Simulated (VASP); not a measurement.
Here is a VASP 6.6.1 calculation.

Contents of INCAR:

```
SYSTEM = BN
PREC = Accurate
ENCUT = 520
EDIFF = 1E-8
ISMEAR = 0
SIGMA = 0.01
LREAL = .FALSE.
LASPH = .TRUE.
NELM = 100
ALGO = Normal
ISIF = 2
LWAVE = .FALSE.
LCHARG = .FALSE.
GGA = PE
IVDW = 12
IBRION = 6
NFREE = 2
POTIM = 0.015
NSW = 1
```

Contents of KPOINTS:

```
regular mesh
0
G
  12 12 12
  0 0 0
```

POSCAR

```
BN
1.0
    2.4768431751      0.0022710784     -0.2354566036
   -1.2292031619      2.1503078876      0.2354414136
   -0.9705588511     -0.8752981497      2.9269248094
B N
1 1
Direct
    0.9923399372      0.9920747669     -0.0041992959
    0.6558090628      0.3238092331      0.9910042959
```

Potentials or basis: VASP PAW PBE potentials, release 64 (B, N).

Run with:

```console
$ cat potpaw_PBE.64/B/POTCAR potpaw_PBE.64/N/POTCAR > POTCAR
$ mpirun -np 1 vasp_std > vasp.out
```

Task: Predict the highest phonon frequency at Γ, LO-TO splitting left out.

Result: 1393 cm⁻¹.

Task: Predict the dispersion energy per atom.

Result: -0.170 eV.

Phonon frequencies in cm⁻¹ (negative: imaginary):
| q point | frequencies |
| --- | --- |
| (0.000, 0.000, 0.000) | 0 0 0 702 1393 1393 |

Caveat: the cell stands under pressure or tension, which shifts response properties.

Run time: the PBE+D3(BJ) phonon run behind this took 4.3 min on one MPI rank of Intel Xeon Platinum 8259CL (Skylake/Cascade Lake). The host was shared with other jobs, which can slow a run.
